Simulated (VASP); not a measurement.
Wanted: the native input for a VASP 6.6.1 run.

* Task: single point
* Functional: PBE
* Potentials or basis: VASP PAW PBE potentials, release 64 (In_d, Bi_d, O)
* Cutoff: 600 eV
* k mesh: 4 × 4 × 3
* Occupations: gaussian, width 0.15 eV
* Spin: no spin polarisation
* Dipole correction: no
* Further INCAR settings: ALGO = Normal; EDIFF = 1e-06; NBANDS = 28

The structure of InBiO2 lies in POSCAR:

```
InBiO2
1.0
    3.6687350734      0.0000000000      0.0000000000
    0.0000000000      3.3996759263      0.0000000000
    0.0000000000      0.0000000000      6.0812550804
In Bi O
1 1 2
Direct
    0.0000000000      0.0000000000      0.0000000000
    0.5000000000      0.5000000000      0.5000000000
    0.0000000000      0.5000000000      0.2384390849
    0.0000000000      0.5000000000      0.7615609151
```

The cell was generated, and may not be a known phase.

One way to write it, as run:

INCAR

```
SYSTEM = InBiO2
  PREC = Accurate
  ENCUT = 600
  EDIFF = 1E-6
  ISMEAR = 0
  SIGMA = 0.15
  LREAL = .False.
  LASPH = .True.
  NELM = 120
  ALGO = Normal
  ISIF = 2
  LWAVE = .False.
  LCHARG = .False.
  GGA = PE
  NBANDS = 28
  GGA_COMPAT = .False.
```

KPOINTS

```
Automatic mesh
0
Gamma
  4 4 3
  0 0 0
```

Potentials or basis: VASP PAW PBE potentials, release 64 (In_d, Bi_d, O).

Launch:

```console
$ cat potpaw_PBE.64/In_d/POTCAR potpaw_PBE.64/Bi_d/POTCAR potpaw_PBE.64/O/POTCAR > POTCAR
$ mpirun -np 1 vasp_std > vasp.out
```

It gave:

```
Pressure               : 0.3 GPa
Largest force          : 0.023 eV/Å
Band gap on the k mesh : zero (bands 20 and 21 overlap by 0.43 eV)
```

Caveat: the k points lie up to 0.46 Å⁻¹ apart; spin-orbit coupling is left out, which moves the levels of the heavy elements.

Run time: 30 s on 1 thread of Intel Xeon 8481C, with other jobs on the host, peak memory 0.22 GiB.
